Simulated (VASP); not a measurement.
## Zr: single point with r2SCAN

Zr:

```xyz
1
Lattice="0.0000 2.2550 2.3565 2.2550 0.0000 2.3565 2.2550 2.2550 0.0000" Properties=species:S:1:pos:R:3 pbc="T T T"
Zr    0.0000    0.0000    0.0000
```

This cell differs from its parent crystal: strain +0.0450 x Voigt [0, 0, 1, 0, 0, 0].

* Program: VASP 6.6.1
* Task: single point
* Functional: r2SCAN
* Potentials or basis: VASP PAW PBE potentials, release 64 (Zr_sv)
* Cutoff: 520 eV
* k mesh: 18 × 18 × 18
* Occupations: gaussian, width 0.15 eV
* Spin: no spin polarisation
* Dipole correction: no
* Further INCAR settings: ALGO = Normal; EDIFF = 1e-07; NBANDS = 12

```yaml
Pressure: -2.3 GPa
Band_gap_on_the_k_mesh: zero (bands 6 and 7 overlap by 1.53 eV)
```

Stress tensor (GPa, compression positive):
```
-1.82  0.00  0.00
 0.00 -1.82  0.00
 0.00  0.00 -3.38
```

Levels at points of the mesh, in eV from the Fermi level:
| k point | band 2 | band 3 | band 4 | band 5 | band 6 | band 7 | band 8 | band 9 | band 10 | band 11 |
| --- | --- | --- | --- | --- | --- | --- | --- | --- | --- | --- |
| (0.00, 0.00, 0.00) | -27.29 | -27.28 | -27.28 | -5.83 | 0.84 | 1.29 | 1.29 | 3.31 | 3.94 | 10.85 |
| (0.50, 0.00, 0.00) | -28.21 | -27.43 | -27.37 | -2.99 | 0.74 | 0.88 | 1.24 | 5.21 | 5.45 | 9.78 |
| (0.50, 0.50, 0.00) | -28.14 | -27.56 | -27.56 | -2.96 | -2.08 | 2.39 | 5.43 | 5.78 | 5.78 | 10.47 |
| (0.50, 0.00, 0.50) | -28.15 | -27.67 | -27.59 | -2.96 | -2.19 | 3.11 | 5.35 | 5.55 | 6.01 | 9.66 |

Run time: 2.1 min on 1 thread of Intel(R) Xeon(R) 6975P-C (Granite Rapids), with other jobs on the host, peak memory 0.25 GiB.

Caveat: the cell differs from its parent crystal (strain +0.0450 x Voigt [0, 0, 1, 0, 0, 0]); the PAW data sets were made with another functional, which shifts forces and pressure a little.
